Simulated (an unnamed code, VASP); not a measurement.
Co in VASP and in the unnamed code

```
CELL_PARAMETERS angstrom
0.00000 3.07242 3.07242
3.07242 0.00000 3.07242
3.07242 3.07242 0.00000
ATOMIC_POSITIONS crystal
Co 0.00000 0.00000 0.00000
Co 0.25000 0.25000 0.25000
```

Alike in both runs: task relaxation of cell and atoms; functional r2SCAN; k mesh 6 × 6 × 6; occupations gaussian, width 0.1 eV; collinear spin.

|  | VASP | unnamed code |
| --- | --- | --- |
| version | VASP 6.6.1 | unnamed code |
| potentials or method | VASP PAW PBE potentials, release 64 (Co), cutoff 600 eV | scalar-relativistic, plane waves, PAW |
| valence electrons in the cell | 18 | 34 |

The unnamed code gave:

| Quantity | Value |
| --- | --- |
| gap on the k mesh at the Fermi level, each at its own relaxed structure (eV) | none |
| net moment per atom (μB) | 1.82 |
| size of the moment on the site where the two differ most (μB) | 1.91 |
| relaxed volume (Å³/atom) | 16.01 |
| relaxed cell length with the largest relative difference (Å) | 3.565 |

Q: What did VASP give for the same quantities?

A: gap on the k mesh at the Fermi level, each at its own relaxed structure (eV): none; net moment per atom (μB): 1.82; size of the moment on the site where the two differ most (μB): 1.83; relaxed volume (Å³/atom): 15.95; relaxed cell length with the largest relative difference (Å): 3.560.

VASP's potentials were made for PBE, not for r2SCAN. Site moments also hang on the region over which each program counts them. A gap of «none» marks a metal or a gap that the smearing closes. VASP's potentials hold 18 valence electrons a cell and the unnamed code's 34, so a difference there can come from the potentials and not from the codes.

Noted on VASP's run: the volume moved by over 15 %.

Cost of the runs:

|  | VASP | unnamed code |
| --- | --- | --- |
| wall time | not given | 28 s |
| run on | 1 core | 1 thread |
| processor | Intel Xeon 6975P-C | AMD EPYC 9R45 (Zen 5) |
| launch command | `mpirun -np 1 vasp_std > vasp.out` | `dft run input.yaml --threads 1 --pin off --max-ram 2560MiB --backend cpu --events-out ev --progress --plain --runs-dir out` |

Each time is that of a single run on a shared host, so it is rough. The unnamed code's time covers its whole relaxation, of 7 steps. The unnamed code was a development build. These times show the scale of the cost.
